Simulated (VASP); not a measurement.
**NaMn: single point with PBE**

The system is NaMn.

```
Mn Na
1.0
     4.88775    0.00000    0.00000
     0.00000    4.88775    0.00000
     0.00000    0.00000    4.88775
Mn Na
4 4
Cartesian
  0.6745 0.6745 0.6745
  1.7694 4.2132 3.1184
  3.1184 1.7694 4.2132
  4.2132 3.1184 1.7694
  4.1301 4.1301 4.1301
  3.2015 0.7576 1.6863
  1.6863 3.2015 0.7576
  0.7576 1.6863 3.2015
```

| Quantity | Value |
| --- | --- |
| Program | VASP 6.6.1 |
| Task | single point |
| Functional | PBE |
| Potentials or basis | VASP PAW PBE potentials, release 64 (Mn_pv, Na_pv) |
| Cutoff | 500 eV |
| k mesh | 7 × 7 × 7 |
| Occupations | methfessel-paxton, width 0.1103 eV |
| Spin | no spin polarisation |
| Dipole correction | no |
| Further INCAR settings | ALGO = Normal; EDIFF = 1e-06; NBANDS = 50 |

```json
{
  "Pressure": "10.5 GPa",
  "Largest force": "0.585 eV/Å",
  "Band gap on the k mesh": "zero (bands 40 and 41 overlap by 0.10 eV)"
}
```

Forces in eV/Å, atoms in the order of the input:
```
Mn   0.338  0.338  0.338
Mn  -0.338 -0.338  0.338
Mn   0.338 -0.338 -0.338
Mn  -0.338  0.338 -0.338
Na   0.067  0.067  0.067
Na  -0.067 -0.067  0.067
Na   0.067 -0.067 -0.067
Na  -0.067  0.067 -0.067
```

Levels at points of the mesh, in eV from the Fermi level:
| k point | band 38 | band 39 | band 40 | band 41 | band 42 | band 43 |
| --- | --- | --- | --- | --- | --- | --- |
| (0.00, 0.00, 0.00) | -0.18 | -0.18 | -0.18 | 0.00 | 0.00 | 0.00 |

It took 2.6 min on 1 thread of Intel Xeon 8481C (shared host), peak memory 0.26 GiB.

Caveat: the cell stands under pressure; the run has no spin polarisation. Spin polarisation is off, so any magnetic state and its effect on volume and gap are missing.
